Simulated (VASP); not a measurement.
A run of VASP 6.6.1:

Contents of INCAR:

```
PREC = Accurate ; ENCUT = 400
EDIFF = 1E-6 ; ISMEAR = 1
SIGMA = 0.1 ; LREAL = Auto
LASPH = T ; NELM = 120
ALGO = Normal ; ISIF = 2
LWAVE = F ; LCHARG = F
GGA = PE ; NBANDS = 99
GGA_COMPAT = F
```

KPOINTS

```
Automatic mesh
0
Gamma
  1 1 1
```

Contents of POSCAR:

```
Ti7Al24
1.0
    7.6895028900      0.0000000000      0.0000000000
    0.0000000000      7.6895028900      0.0000000000
    0.0000000000      0.0000000000      8.6237151300
Ti Al
7 24
Direct
    0.0027419220      0.0029165328     -0.0001421140
    0.0027481354      0.4972237492     -0.0001940126
    0.2498766679      0.7500731709      0.4998250430
    0.4970278186      0.0029359000     -0.0001960469
    0.7498688347      0.2500685284      0.4998215273
    0.4970201310      0.4972095205     -0.0001445399
    0.7498862086      0.7500741035      0.4997947838
    0.0064600287      0.0066500159      0.4997898441
    0.2498794028      0.2500687698     -0.0001615776
   -0.0113805050      0.2501139560      0.2501772685
    0.2499018824     -0.0112195678      0.7494688861
   -0.0113370165      0.2500391913      0.7494412570
    0.2498736866     -0.0112150606      0.2501670341
    0.0063917234      0.4935553845      0.4997797908
    0.2498903891      0.7500721318     -0.0001694830
   -0.0045506565      0.7500778933      0.2485757570
    0.2498539872      0.5113508576      0.7494674316
   -0.0045391442      0.7500582784      0.7510590583
    0.2498867116      0.5113424657      0.2501742461
    0.4933668389      0.0065778638      0.4997837128
    0.7498914940      0.2500756116     -0.0001725640
    0.5111339705      0.2500208456      0.2502003908
    0.7498701807     -0.0043424623      0.7510568583
    0.5111305454      0.2500970970      0.7494421059
    0.7498919876     -0.0043589133      0.2485847566
    0.4933177690      0.4935109118      0.4997973252
    0.7498767159      0.7500647816     -0.0001624477
    0.5043246299      0.7500530339      0.2485900845
    0.7499060153      0.5044782897      0.7510607446
    0.5043107944      0.7500768490      0.7510513173
    0.7498600625      0.5044876491      0.2485815929
```

Potentials or basis: VASP PAW PBE potentials, release 64 (Ti_sv, Al).

Command:

```console
$ cat potpaw_PBE.64/Ti_sv/POTCAR potpaw_PBE.64/Al/POTCAR > POTCAR
$ mpirun -np 1 vasp_gam > vasp.out
```

Hardware: 1 thread of Intel(R) Xeon(R) Processor (Emerald Rapids) (shared host).

Problem. How long does it take, and how much memory?

Solution. Wall time 77 s on 1 thread of Intel(R) Xeon(R) Processor (Emerald Rapids), with other jobs on the host, peak memory 0.33 GiB. Counts: scf iterations 20, k points 1.
